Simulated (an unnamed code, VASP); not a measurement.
# InSe: VASP beside the unnamed code

```
In Se
1.0
     2.00000    1.15470    8.44000
    -2.00000    1.15470    8.44000
     0.00000   -2.30940    8.44000
In Se
2 2
Direct
  0.88860 0.88860 0.88860
  0.00000 0.00000 0.00000
  0.17190 0.17190 0.17190
  0.38350 0.38350 0.38350
```

Alike in both runs: task single point; functional PBE; k mesh 8 × 8 × 8; occupations gaussian, width 0.02 eV; no spin polarisation.

```csv
,VASP,unnamed code
version,VASP 6.6.1,unnamed code
potentials or method,"VASP PAW PBE potentials, release 64 (In_d, Se)",unnamed-code PAW
plane-wave cutoff (eV),520,420
valence electrons in the cell,38,58
```

The unnamed code gave:

| Property | Result |
| --- | --- |
| gap on the k mesh at the Fermi level (eV) | 0.44 |
| least direct gap on the mesh (eV) | 0.44 |
| pressure (GPa) | 2.7 |
| traceless stress, the component that is largest in VASP (GPa) | -0.80 |
| rms of the force components (eV/Å) | 0.178 |

Task: Estimate VASP's values.

Result: gap on the k mesh at the Fermi level (eV): 0.43; least direct gap on the mesh (eV): 0.43; pressure (GPa): 2.8; traceless stress, the component that is largest in VASP (GPa): -0.80; rms of the force components (eV/Å): 0.187.

Atom by atom the forces differ by 0.009 eV/Å (rms over components). The functional is the same, so the differences come from potentials, cutoffs and numerics. VASP's potentials hold 38 valence electrons a cell and the unnamed code's 58, so a difference there can come from the potentials and not from the codes.

How long it took:

- unnamed code: 22 s of wall time on 2 threads of an Intel Xeon at 2.5 GHz (Skylake/Cascade Lake), started by `dft run input.yaml --threads 2 --pin off --max-ram 5632MiB --backend cpu --events-out ev --progress --plain --runs-dir out`.

Each time is that of a single run on a shared host, so it is rough. A run may also have computed things that aren't shown. The unnamed code was a development build. These times show the scale of the cost.
